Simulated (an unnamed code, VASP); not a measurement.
# Two plane-wave programs on Cd

The input INCAR:

```
ALGO = Normal
EDIFF = 1E-6
ENCUT = 520
GGA = CA
ISIF = 2
ISMEAR = -1
LASPH = True
LCHARG = False
LREAL = False
LWAVE = False
NBANDS = 12
NELM = 100
PREC = Accurate
SIGMA = 0.1
```

KPOINTS

```
k-points
0
Gamma
  12 12 12
```

POSCAR

```
Cd
1.0
    2.9265094308      0.0000000000      0.0000000000
    0.0000000000      2.9265094308      0.0000000000
    0.0000000000      0.0000000000      2.9265094308
Cd
1
Direct
    0.0000000000      0.0000000000      0.0000000000
```

Input for the unnamed code:

```yaml
crystal:
  lattice:
    - [2.9265094308, 0.0, 0.0]
    - [0.0, 2.9265094308, 0.0]
    - [0.0, 0.0, 2.9265094308]
  atoms:
    - { symbol: Cd, position: [0.0, 0.0, 0.0] }
hamiltonian:
  xc: lda
  pseudopotentials:
    kind: paw
    paw:
      Cd: "pseudopotentials/Cd.paw"
basis:
  ecutwfc: 420
  fft_grid_basis: typed
kpoints:
  mp_grid: { grid: [12, 12, 12], shift: [0, 0, 0] }
magnetization:
  spin_polarized: false
scf:
  occupations: { method: fermi_dirac, width: 0.1 }
  lower_state_search: "off"
output:
  stress: true
  write_density: true
  write_potential: true
  elf: true
  volumetric_format: npy
```

Alike in both runs: task single point; functional LDA; k mesh 12 × 12 × 12; occupations fermi-dirac, width 0.1 eV; no spin polarisation.

```csv
,VASP,unnamed code
version,VASP 6.6.1,unnamed code
potentials or method,"VASP PAW LDA potentials, release 64 (Cd), cutoff 520 eV","plane waves (420 eV) with PAW, scalar-relativistic"
valence electrons in the cell,12,20
```

|  | VASP | unnamed code | unnamed code less VASP |
| --- | --- | --- | --- |
| pressure (GPa) | -2.7 | -3.1 | -0.37 |

LDA's correlation is that of Perdew and Zunger in VASP and of Perdew and Wang (1992) in the unnamed code. VASP's potentials hold 12 valence electrons a cell and the unnamed code's 20, so a difference there can come from the potentials and not from the codes.

Run times:

- unnamed code: 1.4 s of wall time on 2 threads of an Intel Xeon Platinum 8375C (Ice Lake), started by `dft run input.yaml --threads 2 --pin off --max-ram 5120MiB --backend cpu --events-out ev --progress --plain --runs-dir out`.

Each time is that of a single run on a host shared with other jobs, which can slow it. A run may also have computed things that aren't shown. The unnamed code was a development build. These times show the scale of the cost.
